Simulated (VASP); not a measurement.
# InGaP2 (P-4m2) in VASP: further runs

InGaP2 is run at these levels: LDA; tasks: single point.

Everything below comes from runs of VASP 6.6.1. Logs are shortened: lines on timing, memory, paths and dates and some standing lists are left out, and cuts for length are marked.

## (1) The cell of the first run

The structure is tetragonal, space group P-4m2 (No. 115). Conventional cell: a = 4.004 Å, b = 4.004 Å, c = 5.713 Å, α = 90.00°, β = 90.00°, γ = 90.00°. Ga (site symmetry -4m2) has 4 P at 2.39 Å within 3.2 Å. Within 3.2 Å of P (site symmetry 2mm) lie 2 Ga at 2.39 Å and 2 In at 2.53 Å. Within 3.3 Å of In (site symmetry -4m2) lie 4 P at 2.53 Å.

## (2) Single point, LDA

The input, INCAR:

```
SYSTEM = InGaP2
  PREC = Accurate
  ENCUT = 500
  EDIFF = 1E-6
  ISMEAR = 0
  SIGMA = 0.01
  LREAL = .False.
  LASPH = .True.
  NELM = 120
  ALGO = Normal
  ISIF = 2
  LWAVE = .False.
  LCHARG = .False.
  NBANDS = 26
  GGA_COMPAT = .False.
```

The input, KPOINTS:

```
regular mesh
0
Gamma
  4 4 2
  0 0 0
```

The input, POSCAR:

```
InGaP2
1.0
    4.0043302172      0.0000000000      0.0000000000
    0.0000000000      4.0043302172      0.0000000000
    0.0000000000      0.0000000000      5.7125965217
Ga P In
1 2 1
Direct
    0.0000000000      0.0000000000      0.0000000000
    0.0000000000      0.5000000000      0.2286480192
    0.5000000000      0.0000000000      0.7713519808
    0.5000000000      0.5000000000      0.5000000000
```

Potentials or basis: VASP PAW LDA potentials, release 64 (Ga_d, P, In_d).

Command:

```console
cat potpaw_LDA.64/Ga_d/POTCAR potpaw_LDA.64/P/POTCAR potpaw_LDA.64/In_d/POTCAR > POTCAR
mpirun -np 1 vasp_std > vasp.out
```

OUTCAR:

```text
SYSTEM = InGaP2
   PREC = Accurate
   ENCUT = 500
   EDIFF = 1E-6
   ISMEAR = 0
   LREAL = .False.
   LASPH = .True.
   NELM = 120
   ISIF = 2

 ion  position               nearest neighbor table
   1  0.000  0.000  0.000-   2 2.39   3 2.39   2 2.39   3 2.39
   2  0.000  0.500  0.229-   1 2.39   1 2.39   4 2.53   4 2.53
   3  0.500  0.000  0.771-   1 2.39   1 2.39   4 2.53   4 2.53
   4  0.500  0.500  0.500-   2 2.53   3 2.53   3 2.53   2 2.53

  LATTYP: Found a simple tetragonal cell.
 ALAT       =     4.0043302172
 C/A-ratio  =     1.4266047533

  Lattice vectors:

 A1 = (   4.0043302172,   0.0000000000,   0.0000000000)
 A2 = (   0.0000000000,   4.0043302172,   0.0000000000)
 A3 = (   0.0000000000,   0.0000000000,   5.7125965217)

Analysis of symmetry for initial positions (statically):
=====================================================================
 Subroutine PRICEL returns:
 Original cell was already a primitive cell.

 Routine SETGRP: Setting up the symmetry group for a
 simple tetragonal supercell.

 Subroutine GETGRP returns: Found  8 space group operations
 (whereof  8 operations were pure point group operations)
 out of a pool of 16 trial point group operations.

The static configuration has the point symmetry D_2d.

Analysis of symmetry for dynamics (positions and initial velocities):
=====================================================================
 Subroutine PRICEL returns:
 Original cell was already a primitive cell.

 Routine SETGRP: Setting up the symmetry group for a
 simple tetragonal supercell.

 Subroutine GETGRP returns: Found  8 space group operations
 (whereof  8 operations were pure point group operations)
 out of a pool of 16 trial point group operations.

The dynamic configuration has the point symmetry D_2d.

 Subroutine INISYM returns: Found  8 space group operations
 (whereof  8 operations are pure point group operations),
 and found     1 'primitive' translations

----------------------------------------------------------------------------------------

                                     Primitive cell

  volume of cell :      91.5995

  direct lattice vectors                    reciprocal lattice vectors
     4.004330217  0.000000000  0.000000000     0.249729654  0.000000000  0.000000000
     0.000000000  4.004330217  0.000000000     0.000000000  0.249729654  0.000000000
     0.000000000  0.000000000  5.712596522     0.000000000  0.000000000  0.175051747

  length of vectors
     4.004330217  4.004330217  5.712596522     0.249729654  0.249729654  0.175051747

  position of ions in fractional coordinates (direct lattice)
     0.000000000  0.000000000  0.000000000
     0.000000000  0.500000000  0.228648019
     0.500000000  0.000000000  0.771351981
     0.500000000  0.500000000  0.500000000

  ion indices of the primitive-cell ions
   primitive index   ion index
                 1           1
                 2           2
                 3           3
                 4           4

----------------------------------------------------------------------------------------

 KPOINTS: regular mesh

Automatic generation of k-mesh.
 Grid dimensions read from file:
 generate k-points for:    4    4    2

 Generating k-lattice:

  Cartesian coordinates                     Fractional coordinates (reciprocal lattice)
     0.062432414  0.000000000  0.000000000     0.250000000  0.000000000  0.000000000
     0.000000000  0.062432414  0.000000000     0.000000000  0.250000000  0.000000000
     0.000000000  0.000000000  0.087525873     0.000000000  0.000000000  0.500000000

  Length of vectors
     0.062432414  0.062432414  0.087525873

  Shift w.r.t. Gamma in fractional coordinates (k-lattice)
     0.000000000  0.000000000  0.000000000

 Subroutine IBZKPT returns following result:
 ===========================================

 Found     12 irreducible k-points:

 Following reciprocal coordinates:
            Coordinates               Weight
  0.000000  0.000000  0.000000      1.000000
  0.250000  0.000000  0.000000      4.000000
  0.500000  0.000000  0.000000      2.000000
  0.250000  0.250000  0.000000      4.000000
  0.500000  0.250000  0.000000      4.000000
  0.500000  0.500000  0.000000      1.000000
  0.000000  0.000000  0.500000      1.000000
  0.250000  0.000000  0.500000      4.000000
  0.500000  0.000000  0.500000      2.000000
  0.250000  0.250000  0.500000      4.000000
  0.500000  0.250000  0.500000      4.000000
  0.500000  0.500000  0.500000      1.000000
   k-points           NKPTS =     12   k-points in BZ     NKDIM =     12   number of bands    NBANDS=     26
   number of dos      NEDOS =    301   number of ions     NIONS =      4
   total plane-waves  NPLWV =  37800
   dimension x,y,z NGX =    30 NGY =   30 NGZ =   42
   dimension x,y,z NGXF=    60 NGYF=   60 NGZF=   84
   ions per type =               1   2   1
   NGX,Y,Z   is equivalent  to a cutoff of  12.45, 12.45, 12.22 a.u.
   NGXF,Y,Z  is equivalent  to a cutoff of  24.91, 24.91, 24.45 a.u.
 SYSTEM =  InGaP2
   PREC   = accura    normal or accurate (medium, high low for compatibility)
   ISTART =      0    job   : 0-new  1-cont  2-samecut
   ICHARG =      2    charge: 1-file 2-atom 10-const
   ISPIN  =      1    spin polarized calculation?
   LNONCOLLINEAR =      F non collinear calculations
   LSORBIT =      F    spin-orbit coupling
   LASPH  =      T    aspherical Exc in radial PAW
   ENCUT  =  500.0 eV  36.75 Ry    6.06 a.u.   7.30  7.30 10.42*2*pi/ulx,y,z
   NELM   =    120;   NELMIN=  2; NELMDL= -5     # of ELM steps
   EDIFF  = 0.1E-05   stopping-criterion for ELM
   LREAL  =      F    real-space projection
   EDIFFG = 0.1E-04   stopping-criterion for IOM
   NSW    =      0    number of steps for IOM
   IBRION =     -1    ionic relax: 0-MD 1-quasi-New 2-CG
   NFREE  =      0    steps in history (QN), initial steepest desc. (CG)
   ISIF   =      2    stress and relaxation
   ISYM   =      2    0-nonsym 1-usesym 2-fastsym
   POTIM  = 0.5000    time-step for ionic-motion
   TEBEG  =    0.0;   TEEND  =   0.0 temperature during run
   PSTRESS=    0.0 pullay stress
   NELECT =      36.0000    total number of electrons
   NUPDOWN=      -1.0000    fix difference up-down
   EMIN   =  10.00;   EMAX   =-10.00  energy-range for DOS
   EFERMI =   0.00;   METHOD = LEGACY
   ISMEAR =     0;   SIGMA  =   0.01  broadening in eV -4-tet -1-fermi 0-gaus
   EFERMI_NEDOS =   21; number of points for ismear=-14 and -15
   IALGO  =     38    algorithm
   IMIX   =      4    mixing-type and parameters
     AMIX     =   0.40;   BMIX     =  1.00
     AMIX_MAG =   1.60;   BMIX_MAG =  1.00
  volume/ion in A,a.u.               =      22.90       154.54
  Fermi-wavevector in a.u.,A,eV,Ry     =   1.199162  2.266088 19.565038  1.437990
  Thomas-Fermi vector in A             =   2.335032
   LORBIT       =      0    0 simple, 1 ext, 2 COOP (PROOUT), +10 PAW based schemes
   GGA     = CA    functional components
   LHFCALC =     F    Hartree Fock is set to
   AEXX    =    0.0000 exact exchange contribution
   IVDW    =     0    specifies the selected vdW correction
   LEPSILON=     F    determine dielectric tensor
   LRPA    =     F    only Hartree local field effects (RPA)
 non-spin polarized calculation
 Gauss-broadening in eV      SIGMA  =   0.01
  energy-cutoff  :      500.00
  volume of cell :       91.60
 maximum number of plane-waves:      2357
 NGX is ok and might be reduce to    30
   NGX = 15   NGY = 15   NGZ = 21

 number of electron      36.0000000 magnetization

 Free energy of the ion-electron system (eV)
  ---------------------------------------------------
  ext. energy  EPLUGINS =         0.00000000
  ---------------------------------------------------
  free energy    TOTEN  =       -19.89798184 eV

  energy without entropy =      -19.89798184  energy(sigma->0) =      -19.89798184

 E-fermi :   4.8335     XC(G=0):  -9.8264

 val. band max:        4.7747154339   @ k =   0.0000   0.0000   0.0000
 cond. band min:       5.4987541503   @ k =   0.0000   0.0000   0.0000
 fundamental gap:      0.7240387164
 Fermi energy:         4.8335211919

 k-point     1 :       0.0000    0.0000    0.0000
  band No.  band energies     occupation
      1     -10.0867      2.00000
      2     -10.0185      2.00000
      3     -10.0185      2.00000
      4      -9.9812      2.00000
      5      -9.9327      2.00000
      6      -9.5580      2.00000
[... 18 lines left out ...]
     25      12.9094      0.00000
     26      13.8936      0.00000

 k-point     2 :       0.2500    0.0000    0.0000
  band No.  band energies     occupation
      1     -10.0751      2.00000
      2     -10.0344      2.00000
      3     -10.0167      2.00000
      4      -9.9737      2.00000
      5      -9.9375      2.00000
      6      -9.5310      2.00000
[... 18 lines left out ...]
     25      12.2971      0.00000
     26      12.5548      0.00000

 k-point     3 :       0.5000    0.0000    0.0000
  band No.  band energies     occupation
      1     -10.0682      2.00000
      2     -10.0462      2.00000
      3     -10.0150      2.00000
      4      -9.9655      2.00000
      5      -9.9422      2.00000
      6      -9.5252      2.00000
[... 18 lines left out ...]
     25      10.6627      0.00000
     26      10.9422      0.00000

 k-point     4 :       0.2500    0.2500    0.0000
  band No.  band energies     occupation
      1     -10.0697      2.00000
      2     -10.0485      2.00000
      3     -10.0100      2.00000
      4      -9.9698      2.00000
      5      -9.9434      2.00000
      6      -9.5090      2.00000
[... 18 lines left out ...]
     25      11.1042      0.00000
     26      11.3646      0.00000

 k-point     5 :       0.5000    0.2500    0.0000
  band No.  band energies     occupation
      1     -10.0720      2.00000
      2     -10.0593      2.00000
      3     -10.0009      2.00000
      4      -9.9638      2.00000
      5      -9.9493      2.00000
      6      -9.5096      2.00000
[... 18 lines left out ...]
     25      12.7894      0.00000
     26      13.0376      0.00000

 k-point     6 :       0.5000    0.5000    0.0000
  band No.  band energies     occupation
      1     -10.0762      2.00000
      2     -10.0762      2.00000
      3      -9.9831      2.00000
      4      -9.9613      2.00000
      5      -9.9563      2.00000
      6      -9.4951      2.00000
[... 18 lines left out ...]
     25      14.4438      0.00000
     26      14.4834      0.00000

 k-point     7 :       0.0000    0.0000    0.5000
  band No.  band energies     occupation
      1     -10.0825      2.00000
      2     -10.0166      2.00000
      3     -10.0166      2.00000
      4      -9.9800      2.00000
      5      -9.9325      2.00000
      6      -9.5787      2.00000
[... 18 lines left out ...]
     25      11.1056      0.00000
     26      11.3945      0.00000

 k-point     8 :       0.2500    0.0000    0.5000
  band No.  band energies     occupation
      1     -10.0741      2.00000
      2     -10.0341      2.00000
      3     -10.0164      2.00000
      4      -9.9729      2.00000
      5      -9.9381      2.00000
      6      -9.5476      2.00000
[... 18 lines left out ...]
     25      10.4692      0.00000
     26      11.1632      0.00000

 k-point     9 :       0.5000    0.0000    0.5000
  band No.  band energies     occupation
      1     -10.0716      2.00000
      2     -10.0463      2.00000
      3     -10.0163      2.00000
      4      -9.9657      2.00000
      5      -9.9436      2.00000
      6      -9.5357      2.00000
[... 18 lines left out ...]
     25      11.9927      0.00000
     26      12.3108      0.00000

 k-point    10 :       0.2500    0.2500    0.5000
  band No.  band energies     occupation
      1     -10.0693      2.00000
      2     -10.0452      2.00000
      3     -10.0106      2.00000
      4      -9.9689      2.00000
      5      -9.9437      2.00000
      6      -9.5242      2.00000
[... 18 lines left out ...]
     25      10.3849      0.00000
     26      10.9421      0.00000

 k-point    11 :       0.5000    0.2500    0.5000
  band No.  band energies     occupation
      1     -10.0704      2.00000
      2     -10.0559      2.00000
      3     -10.0015      2.00000
      4      -9.9630      2.00000
      5      -9.9493      2.00000
      6      -9.5233      2.00000
[... 18 lines left out ...]
     25      11.7612      0.00000
     26      12.5556      0.00000

 k-point    12 :       0.5000    0.5000    0.5000
  band No.  band energies     occupation
      1     -10.0694      2.00000
      2     -10.0694      2.00000
      3      -9.9833      2.00000
      4      -9.9596      2.00000
      5      -9.9548      2.00000
      6      -9.5114      2.00000
[... 18 lines left out ...]
     25      10.6409      0.00000
     26      10.7450      0.00000

------------------------ aborting loop because EDIFF is reached ----------------------------------------

  FORCE on cell =-STRESS in cart. coord.  units (eV):
  Direction    XX          YY          ZZ          XY          YZ          ZX
  --------------------------------------------------------------------------------------
  -------------------------------------------------------------------------------------
  Total       -1.3612555     -1.3612555     -1.9118610      0.0000000     -0.0000000     -0.0000000
  in kB      -23.8098638    -23.8098638    -33.4405632      0.0000000     -0.0000000     -0.0000000
  external PRESSURE =     -27.0200969 kB  Pullay stress =       0.0000000 kB

 VOLUME and BASIS-vectors are now :
 -----------------------------------------------------------------------------
  energy-cutoff  :      500.00
  volume of cell :       91.60
      direct lattice vectors                 reciprocal lattice vectors
     4.004330217  0.000000000  0.000000000     0.249729654  0.000000000  0.000000000
     0.000000000  4.004330217  0.000000000     0.000000000  0.249729654  0.000000000
     0.000000000  0.000000000  5.712596522     0.000000000  0.000000000  0.175051747

 POSITION                                       TOTAL-FORCE (eV/Angst)
 -----------------------------------------------------------------------------------
      0.00000      0.00000      0.00000         0.000000     -0.000000      0.000000
      0.00000      2.00217      1.30617         0.000000     -0.000000      0.012193
      2.00217      0.00000      4.40642         0.000000     -0.000000     -0.012193
      2.00217      2.00217      2.85630         0.000000      0.000000      0.000000
 -----------------------------------------------------------------------------------
    total drift:                                0.000000      0.000000      0.000000

  FREE ENERGIE OF THE ION-ELECTRON SYSTEM (eV)
  ---------------------------------------------------
  free  energy   TOTEN  =       -19.8979818380 eV

  energy  without entropy=      -19.8979818380  energy(sigma->0) =      -19.89798184
```

Wall time 24 s (1 thread of Intel Xeon 8481C, shared host); peak memory 0.17 GiB.

What came out:

| Item | Value |
| --- | --- |
| Free energy | -19.8980 eV |
| Pressure | -2.7 GPa |
| Largest force | 0.012 eV/Å |
| Band gap on the k mesh | 0.72 eV |

Forces on the atoms (eV/Å):
```
Ga   0.000  0.000  0.000
P    0.000  0.000  0.012
P    0.000  0.000 -0.012
In   0.000  0.000  0.000
```

Stress tensor (GPa, compression positive):
```
-2.38  0.00  0.00
 0.00 -2.38  0.00
 0.00  0.00 -3.34
```

Caveat: the k points lie up to 0.55 Å⁻¹ apart; semilocal functionals underestimate gaps, and a narrow one can read as zero; spin-orbit coupling is left out, which moves the levels of the heavy elements. A k mesh can miss the band edges.

## (3) Single point, LDA

The input, INCAR:

```
ALGO = Normal
EDIFF = 1E-6
ENCUT = 500
GGA_COMPAT = False
ISIF = 2
ISMEAR = 0
LASPH = True
LCHARG = False
LREAL = False
LWAVE = False
NBANDS = 26
NELM = 120
PREC = Accurate
SIGMA = 0.01
```

The input, KPOINTS:

```
k-points
0
Gamma
  4 4 2
```

POSCAR is that of step 2.

Potentials or basis: VASP PAW LDA potentials, release 64 (Ga_d, P, In_d).

Command:

```console
cat potpaw_LDA.64/Ga_d/POTCAR potpaw_LDA.64/P/POTCAR potpaw_LDA.64/In_d/POTCAR > POTCAR
mpirun -np 1 vasp_std > vasp.out
```

Run time: 24 s. Hardware: 1 thread of Intel Xeon 8481C, shared host; peak memory 0.17 GiB.

The run converged. Its results:

```
Free energy            : -19.8980 eV
Pressure               : -2.7 GPa
Largest force          : 0.012 eV/Å
Band gap on the k mesh : 0.72 eV
```

Forces on the atoms (eV/Å):
```
Ga   0.000  0.000  0.000
P    0.000  0.000  0.012
P    0.000  0.000 -0.012
In   0.000  0.000  0.000
```

Stress tensor (GPa, compression positive):
```
-2.38  0.00  0.00
 0.00 -2.38  0.00
 0.00  0.00 -3.34
```

Levels at points of the mesh, in eV from the valence-band top:
| k point | band 16 | band 17 | band 18 | band 19 | band 20 | band 21 |
| --- | --- | --- | --- | --- | --- | --- |
| (0.00, 0.00, 0.00) | -0.21 | 0.00 | 0.00 | 0.72 | 1.60 | 1.92 |
| (0.50, 0.00, 0.00) | -3.05 | -1.49 | -0.84 | 2.31 | 3.44 | 4.75 |
| (0.50, 0.50, 0.00) | -2.55 | -2.55 | -2.36 | 1.49 | 1.49 | 1.64 |
| (0.00, 0.00, 0.50) | -1.95 | -1.23 | -1.23 | 1.97 | 2.02 | 3.11 |
| (0.50, 0.00, 0.50) | -1.13 | -1.10 | -0.73 | 1.01 | 1.51 | 4.22 |
| (0.50, 0.50, 0.50) | -3.25 | -3.22 | -3.22 | 4.30 | 4.30 | 4.32 |

Caveat: the k points lie up to 0.55 Å⁻¹ apart; semilocal functionals underestimate gaps, and a narrow one can read as zero; spin-orbit coupling is left out, which moves the levels of the heavy elements.
